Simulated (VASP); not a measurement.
# Si (Cm) in VASP: a series of runs

Runs on Si. Level: LDA. Tasks: single point.

All numbers are computed with VASP 6.6.1; they aren't measurements. Logs are shortened: lines on timing, memory, paths and dates and some standing lists are left out, and cuts for length are marked.

## 1. The cell of the first run

Symmetry: Cm, No. 8, monoclinic system. The conventional cell has a = 6.585 Å, b = 3.802 Å, c = 12.625 Å, α = 90.00°, β = 94.99°, γ = 90.00°. Si (site symmetry m) has 4 Si at 2.33 to 2.60 Å within 3.1 Å. Si (site symmetry m) has 4 Si at 2.33 to 2.35 Å within 3.1 Å. Si (site symmetry m) has 4 Si at 2.33 to 2.35 Å within 3.1 Å. Si (site symmetry m) has 4 Si at 2.33 to 2.35 Å within 3.1 Å. Within 3.1 Å of Si (site symmetry m) lie 4 Si at 2.33 to 2.60 Å. Si (site symmetry m) has 4 Si at 2.33 to 2.35 Å within 3.1 Å. Within 3.1 Å of Si (site symmetry m) lie 4 Si at 2.33 to 2.35 Å. Within 3.1 Å of Si (site symmetry m) lie 4 Si at 2.33 to 2.35 Å.

## 2. Single point, LDA (the part above a cut slid along it)

INCAR

```
PREC = Accurate
ENCUT = 520
EDIFF = 1E-6
ISMEAR = 0
SIGMA = 0.03
LREAL = False
LASPH = True
NELM = 100
ALGO = Normal
ISIF = 2
LWAVE = False
LCHARG = False
GGA = CA
NBANDS = 26
```

KPOINTS

```
regular mesh
0
Gamma
  10 10 3
```

POSCAR

```
Si
1.0
   -3.8016851185      0.0000000000      0.0000000000
   -1.9008425592     -3.2923558898      0.0000000000
   -0.9504212796     -0.5487259816     12.5773876662
Si
8
Direct
    0.1822469962      0.1822469962      0.9065180230
    0.2655803295      0.2655803295      0.4065180230
    0.6405803295      0.6405803295      0.1565180230
    0.5572469962      0.5572469962      0.6565180230
    0.3177530038      0.3177530038      0.0934819770
    0.2344196705      0.2344196705      0.5934819770
    0.6094196705      0.6094196705      0.3434819770
    0.5260863372      0.5260863372      0.8434819770
```

Potentials or basis: VASP PAW LDA potentials, release 64 (Si).

The run is started by

```console
$ cat potpaw_LDA.64/Si/POTCAR > POTCAR
$ mpirun -np 1 vasp_std > vasp.out
```

OUTCAR:

```text
PREC = Accurate
   ENCUT = 520
   EDIFF = 1E-6
   ISMEAR = 0
   LREAL = False
   LASPH = True
   NELM = 100
   ISIF = 2
   GGA = CA

 ion  position               nearest neighbor table
   1  0.182  0.182  0.907-   8 2.33   8 2.33   8 2.33   5 2.60
   2  0.266  0.266  0.407-   7 2.33   7 2.33   7 2.33   6 2.35
   3  0.641  0.641  0.157-   5 2.33   5 2.33   5 2.33   7 2.35
   4  0.557  0.557  0.657-   6 2.33   6 2.33   6 2.33   8 2.35
   5  0.318  0.318  0.093-   3 2.33   3 2.33   3 2.33   1 2.60
   6  0.234  0.234  0.593-   4 2.33   4 2.33   4 2.33   2 2.35
   7  0.609  0.609  0.343-   2 2.33   2 2.33   2 2.33   3 2.35
   8  0.526  0.526  0.843-   1 2.33   1 2.33   1 2.33   4 2.35

  LATTYP: Found a base centered monoclinic cell.
 ALAT       =     6.5847117796
 B/A-ratio  =     0.5773502692
 C/A-ratio  =     1.9173468649
 COS(beta)  =    -0.0869256730

  Lattice vectors:

 A1 = (   3.8016851185,   0.0000000000,   0.0000000000)
 A2 = (   1.9008425592,   3.2923558898,   0.0000000000)
 A3 = (  -0.9504212796,  -0.5487259816,  12.5773876662)

Analysis of symmetry for initial positions (statically):
=====================================================================
 Subroutine PRICEL returns:
 Original cell was already a primitive cell.

 Routine SETGRP: Setting up the symmetry group for a
 base centered monoclinic supercell.

 Subroutine GETGRP returns: Found  2 space group operations
 (whereof  2 operations were pure point group operations)
 out of a pool of  4 trial point group operations.

The static configuration has the point symmetry C_1h.

Analysis of symmetry for dynamics (positions and initial velocities):
=====================================================================
 Subroutine PRICEL returns:
 Original cell was already a primitive cell.

 Routine SETGRP: Setting up the symmetry group for a
 base centered monoclinic supercell.

 Subroutine GETGRP returns: Found  2 space group operations
 (whereof  2 operations were pure point group operations)
 out of a pool of  4 trial point group operations.

The dynamic configuration has the point symmetry C_1h.

 Subroutine INISYM returns: Found  2 space group operations
 (whereof  2 operations are pure point group operations),
 and found     1 'primitive' translations

[... 108 lines left out ...]
   EDIFFG = 0.1E-04   stopping-criterion for IOM
   NSW    =      0    number of steps for IOM
   IBRION =     -1    ionic relax: 0-MD 1-quasi-New 2-CG
   NFREE  =      0    steps in history (QN), initial steepest desc. (CG)
   ISIF   =      2    stress and relaxation
   ISYM   =      2    0-nonsym 1-usesym 2-fastsym
   POTIM  = 0.5000    time-step for ionic-motion
   TEBEG  =    0.0;   TEEND  =   0.0 temperature during run
   PSTRESS=    0.0 pullay stress
   NELECT =      32.0000    total number of electrons
   NUPDOWN=      -1.0000    fix difference up-down
   EMIN   =  10.00;   EMAX   =-10.00  energy-range for DOS
   EFERMI =   0.00;   METHOD = LEGACY
   ISMEAR =     0;   SIGMA  =   0.03  broadening in eV -4-tet -1-fermi 0-gaus
   EFERMI_NEDOS =   21; number of points for ismear=-14 and -15
   IALGO  =     38    algorithm
   IMIX   =      4    mixing-type and parameters
     AMIX     =   0.40;   BMIX     =  1.00
     AMIX_MAG =   1.60;   BMIX_MAG =  1.00
  volume/ion in A,a.u.               =      19.68       132.79
  Fermi-wavevector in a.u.,A,eV,Ry     =   0.962573  1.818999 12.606436  0.926547
  Thomas-Fermi vector in A             =   2.092044
   LORBIT       =      0    0 simple, 1 ext, 2 COOP (PROOUT), +10 PAW based schemes
   GGA     = CA    functional components
   LHFCALC =     F    Hartree Fock is set to
   AEXX    =    0.0000 exact exchange contribution
   IVDW    =     0    specifies the selected vdW correction
   LEPSILON=     F    determine dielectric tensor
   LRPA    =     F    only Hartree local field effects (RPA)
 non-spin polarized calculation
 Gauss-broadening in eV      SIGMA  =   0.03
  energy-cutoff  :      520.00
  volume of cell :      157.42
 maximum number of plane-waves:      4269
   NGX = 15   NGY = 15   NGZ = 47

 number of electron      31.9999999 magnetization

 Free energy of the ion-electron system (eV)
  ---------------------------------------------------
  ext. energy  EPLUGINS =         0.00000000
  ---------------------------------------------------
  free energy    TOTEN  =       -46.99540243 eV

  energy without entropy =      -46.99517505  energy(sigma->0) =      -46.99528874

 E-fermi :   6.1459     XC(G=0):  -9.6887

 val. band max:        6.1243008351   @ k =   0.4000   0.4000   0.3333
 cond. band min:       6.2233075437   @ k =   0.0000   0.0000   0.0000
 fundamental gap:      0.0990067086
 Fermi energy:         6.1458980739

 k-point     1 :       0.0000    0.0000    0.0000
  band No.  band energies     occupation
      1      -6.1193      2.00000
      2      -5.3473      2.00000
      3      -5.2978      2.00000
      4      -3.8172      2.00000
      5      -1.0272      2.00000
      6       1.8749      2.00000
[... 685 lines left out ...]
     25      10.4938      0.00000
     26      11.0327      0.00000

 [... further k-points ...]

------------------------ aborting loop because EDIFF is reached ----------------------------------------

  FORCE on cell =-STRESS in cart. coord.  units (eV):
  Direction    XX          YY          ZZ          XY          YZ          ZX
  --------------------------------------------------------------------------------------
  -------------------------------------------------------------------------------------
  Total       -0.9458561     -0.0705180     -1.1967918     -0.7580650      1.8946147      3.2815688
  in kB       -9.6263641     -0.7176904    -12.1802395     -7.7151378     19.2822678     33.3978675
  external PRESSURE =      -7.5080980 kB  Pullay stress =       0.0000000 kB

 VOLUME and BASIS-vectors are now :
 -----------------------------------------------------------------------------
  energy-cutoff  :      520.00
  volume of cell :      157.42
      direct lattice vectors                 reciprocal lattice vectors
    -3.801685119  0.000000000  0.000000000    -0.263041249  0.151866936 -0.013251294
    -1.900842559 -3.292355890  0.000000000     0.000000000 -0.303733871 -0.013251294
    -0.950421280 -0.548725982 12.577387666     0.000000000  0.000000000  0.079507766

 POSITION                                       TOTAL-FORCE (eV/Angst)
 -----------------------------------------------------------------------------------
     -1.90084     -1.09745     11.40163        -0.814221     -0.470091      0.798020
     -1.90084     -1.09745      5.11293        -0.004382     -0.002530     -0.004764
     -3.80169     -2.19490      1.96859        -0.154390     -0.089137     -0.028361
     -3.80169     -2.19490      8.25728        -0.164512     -0.094981     -0.081588
     -1.90084     -1.09745      1.17576         1.003933      0.579621     -0.773943
     -1.90084     -1.09745      7.46445         0.011155      0.006440      0.009460
     -3.80169     -2.19490      4.32011         0.096067      0.055464      0.051908
     -3.80169     -2.19490     10.60880         0.026351      0.015214      0.029268
 -----------------------------------------------------------------------------------
    total drift:                                0.000024      0.000014      0.000002

  FREE ENERGIE OF THE ION-ELECTRON SYSTEM (eV)
  ---------------------------------------------------
  free  energy   TOTEN  =       -46.9954024267 eV

  energy  without entropy=      -46.9951750467  energy(sigma->0) =      -46.99528874
```

OSZICAR:

```text
N       E                     dE             d eps       ncg     rms          rms(c)
DAV:   1     0.649174629604E+02    0.64917E+02   -0.12155E+04  4472   0.102E+03
DAV:   2    -0.423967055308E+02   -0.10731E+03   -0.99478E+02  5640   0.150E+02
DAV:   3    -0.479733677141E+02   -0.55767E+01   -0.54907E+01  5872   0.316E+01
DAV:   4    -0.480711685978E+02   -0.97801E-01   -0.97575E-01  5768   0.528E+00
DAV:   5    -0.480732822629E+02   -0.21137E-02   -0.21123E-02  5856   0.739E-01    0.101E+01
DAV:   6    -0.473159629019E+02    0.75732E+00   -0.38636E-01  5430   0.253E+00    0.598E+00
DAV:   7    -0.469973779978E+02    0.31858E+00   -0.72577E-01  5020   0.325E+00    0.526E-01
DAV:   8    -0.469958755873E+02    0.15024E-02   -0.51900E-02  5622   0.112E+00    0.384E-01
DAV:   9    -0.469954926225E+02    0.38296E-03   -0.40434E-03  5620   0.292E-01    0.124E-01
DAV:  10    -0.469953943652E+02    0.98257E-04   -0.99856E-04  5458   0.139E-01    0.561E-02
DAV:  11    -0.469953967337E+02   -0.23685E-05   -0.11090E-04  5754   0.587E-02    0.295E-02
DAV:  12    -0.469954026700E+02   -0.59363E-05   -0.16088E-05  5452   0.191E-02    0.106E-02
DAV:  13    -0.469954024267E+02    0.24328E-06   -0.19449E-06  4270   0.764E-03
   1 F= -.46995402E+02 E0= -.46995289E+02  d E =-.227380E-03
```

stdout:

```text
POSCAR found type information on POSCAR Si
 POSCAR found :  1 types and       8 ions
 scaLAPACK will be used
 LDA part: xc-table for (Slater(with rela. corr.)+CA(PZ))
 , standard interpolation
 POSCAR, INCAR and KPOINTS ok, starting setup
 FFT: planning ... GRIDC
 FFT: planning ... GRID_SOFT
 FFT: planning ... GRID
 WAVECAR not read
 entering main loop
```

Wall time 2 min (1 thread of Intel Xeon 6975P-C (Granite Rapids), shared host); peak memory 0.36 GiB.

What came out:

| Quantity | Value |
| --- | --- |
| Free energy | -46.9954 eV |
| Pressure | -0.8 GPa |
| Largest force | 1.394 eV/Å |
| Band gap on the k mesh | zero (bands 16 and 17 overlap by 0.10 eV) |

Forces on the atoms (eV/Å):
```
Si  -0.814 -0.470  0.798
Si  -0.004 -0.003 -0.005
Si  -0.154 -0.089 -0.028
Si  -0.165 -0.095 -0.082
Si   1.004  0.580 -0.774
Si   0.011  0.006  0.009
Si   0.096  0.055  0.052
Si   0.026  0.015  0.029
```

Caveat: the cell differs from its parent crystal (the part above a cut slid along it); semilocal functionals underestimate gaps, and a narrow one can read as zero; forces of over 1 eV/Å act on the atoms, so gaps and moduli don't describe the material at rest.

## 3. Single point, LDA (the part above a cut slid along it)

INCAR

```
PREC = Accurate
ENCUT = 520
EDIFF = 1E-7
ISMEAR = 0
SIGMA = 0.03
LREAL = F
LASPH = T
NELM = 80
ALGO = Normal
ISIF = 2
LWAVE = F
LCHARG = F
NBANDS = 26
```

KPOINTS

```
Automatic mesh
0
Gamma
  10 10 3
```

POSCAR

```
Si
1.0
   -3.8016851185      0.0000000000      0.0000000000
   -1.9008425592     -3.2923558898      0.0000000000
   -1.4256319194     -0.8230889725     12.5773876662
Si
8
Direct
    0.1067038276      0.1067038276      0.9065180230
    0.2317038276      0.2317038276      0.4065180230
    0.6275371609      0.6275371609      0.1565180230
    0.5025371609      0.5025371609      0.6565180230
    0.3099628391      0.3099628391      0.0934819770
    0.1849628391      0.1849628391      0.5934819770
    0.5807961724      0.5807961724      0.3434819770
    0.4557961724      0.4557961724      0.8434819770
```

Potentials or basis: VASP PAW LDA potentials, release 64 (Si).

The run is started by

```console
$ cat potpaw_LDA.64/Si/POTCAR > POTCAR
$ mpirun -np 1 vasp_std > vasp.out
```

Run time: 2.1 min. Hardware: 1 thread of Intel Xeon 6975P-C (Granite Rapids), shared host; peak memory 0.36 GiB.

It converged, with:

- Free energy: -46.3593 eV
- Pressure: -0.9 GPa
- Largest force: 1.232 eV/Å
- Band gap on the k mesh: zero (bands 16 and 17 overlap by 0.65 eV)

Forces on the atoms (eV/Å):
```
Si  -0.676 -0.390  0.711
Si  -0.003 -0.002 -0.014
Si  -0.122 -0.070 -0.043
Si  -0.130 -0.075 -0.206
Si   0.911  0.526 -0.643
Si  -0.013 -0.008  0.042
Si   0.049  0.028  0.086
Si  -0.015 -0.009  0.067
```

Stress tensor (GPa, compression positive):
```
-1.84 -1.04  2.92
-1.04 -0.63  1.69
 2.92  1.69 -0.23
```

Levels at points of the mesh, in eV from the Fermi level:
| k point | band 13 | band 14 | band 15 | band 16 | band 17 | band 18 | band 19 | band 20 |
| --- | --- | --- | --- | --- | --- | --- | --- | --- |
| (0.00, 0.00, 0.00) | -0.27 | -0.05 | 0.07 | 0.27 | 1.49 | 1.62 | 2.16 | 2.44 |
| (0.50, 0.00, 0.00) | -2.38 | -1.77 | -1.56 | -1.18 | 0.00 | 0.75 | 1.04 | 1.62 |
| (0.50, 0.50, 0.00) | -2.22 | -2.18 | -1.22 | -1.11 | -0.07 | 0.61 | 1.11 | 1.45 |

Caveat: the cell differs from its parent crystal (the part above a cut slid along it); semilocal functionals underestimate gaps, and a narrow one can read as zero; forces of over 1 eV/Å act on the atoms, so gaps and moduli don't describe the material at rest.

The gap in the log of VASP goes by the Fermi energy; the results here count the filled bands.